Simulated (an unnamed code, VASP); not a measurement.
As: VASP beside the unnamed code

POSCAR

```
As
1.0
    4.6871606320      0.0000000000      0.0000000000
    0.0000000000      3.6338990649      0.0000000000
    0.0000000000      0.0000000000     28.2703730404
As
4
Direct
    0.0720158591      0.0000000000      0.3779673855
    0.4279841409      0.5000000000      0.3779673855
    0.5720158591      0.5000000000      0.2941143013
    0.9279841409      0.0000000000      0.2941143013
```

Contents of INCAR.step1:

```
  PREC = Accurate
  ENCUT = 520
  ISMEAR = 0
  SIGMA = 0.01
  LREAL = F
  LASPH = T
  NELM = 100
  LDIPOL = T
  IDIPOL = 3
  DIPOL = 0.5 0.5 0.336
  NBANDS = 18
  GGA = PE
  ALGO = Normal
  EDIFF = 1E-4
  LWAVE = T
  LCHARG = F
```

The input INCAR.step2:

```
  PREC = Accurate
  ENCUT = 520
  EDIFF = 1E-6
  ISMEAR = 0
  SIGMA = 0.01
  LREAL = F
  LASPH = T
  NELM = 100
  ALGO = Normal
  ISIF = 2
  LWAVE = F
  LCHARG = T
  LDIPOL = T
  IDIPOL = 3
  DIPOL = 0.5 0.5 0.336
  METAGGA = R2SCAN
  LMIXTAU = T
  LELF = T
  LVHAR = T
  LVACPOTAV = T
  NBANDS = 18
  ISTART = 1
```

Contents of KPOINTS:

```
Automatic mesh
0
Gamma
  6 8 1
```

Input for the unnamed code:

```yaml
crystal:
  lattice:
    - [4.687160632, 0.0, 0.0]
    - [0.0, 3.6338990649, 0.0]
    - [0.0, 0.0, 28.2703730404]
  atoms:
    - { symbol: As, position: [0.0720158591, 0.0, 0.3779673855] }
    - { symbol: As, position: [0.4279841409, 0.5, 0.3779673855] }
    - { symbol: As, position: [0.5720158591, 0.5, 0.2941143013] }
    - { symbol: As, position: [0.9279841409, 0.0, 0.2941143013] }
  periodic: [true, true, false]
kpoints:
  mp_grid: { grid: [6, 8, 1] }
  band_path:
    path:
      - [0.0, 0.0, 0.0]
      - [0.5, 0.0, 0.0]
      - [0.5, 0.5, 0.0]
      - [0.0, 0.5, 0.0]
      - [0.36849, 0.0, 0.0]
    npoints: 1
hamiltonian:
  xc: r2scan
scf:
  occupations: { method: fixed }
  n_extra_bands: 5
output:
  forces: true
  stress: true
  eigenvalues: true
```

Change from the starting cell: uniaxial_x strain -2.5%.

Alike in both runs: task single point; functional r2SCAN; k mesh 6 × 8 × 1; no spin polarisation.

|  | VASP | unnamed code |
| --- | --- | --- |
| version | VASP 6.6.1 | unnamed code |
| potentials or method | VASP PAW PBE potentials, release 64 (As) | plane waves, PAW |
| plane-wave cutoff (eV) | 520 | 500 |
| occupations | gaussian, width 0.01 eV | fixed |
| valence electrons in the cell | 20 | 60 |

```csv
,VASP,unnamed code,unnamed code less VASP
gap on the k mesh at the Fermi level (eV),0.99,0.99,+0.005
rms of the force components (eV/Å),0.022,0.005,-0.0172
```

VASP's potentials were made for PBE, not for r2SCAN. Atom by atom the forces differ by 0.022 eV/Å (rms over components). VASP's potentials hold 20 valence electrons a cell and the unnamed code's 60, so a difference there can come from the potentials and not from the codes.

Time and hardware:

- unnamed code: 5.2 s of wall time on 4 threads of an AMD EPYC 9R45 (Zen 5), started by `dft run input.yaml --threads 4 --pin off --max-ram 5529MiB --backend cpu --events-out ev --progress --plain --runs-dir out`.

Each run was timed once on a shared host, so it is rough. A run may also have computed things that aren't shown. The unnamed code was a development build. These times show the scale of the cost.
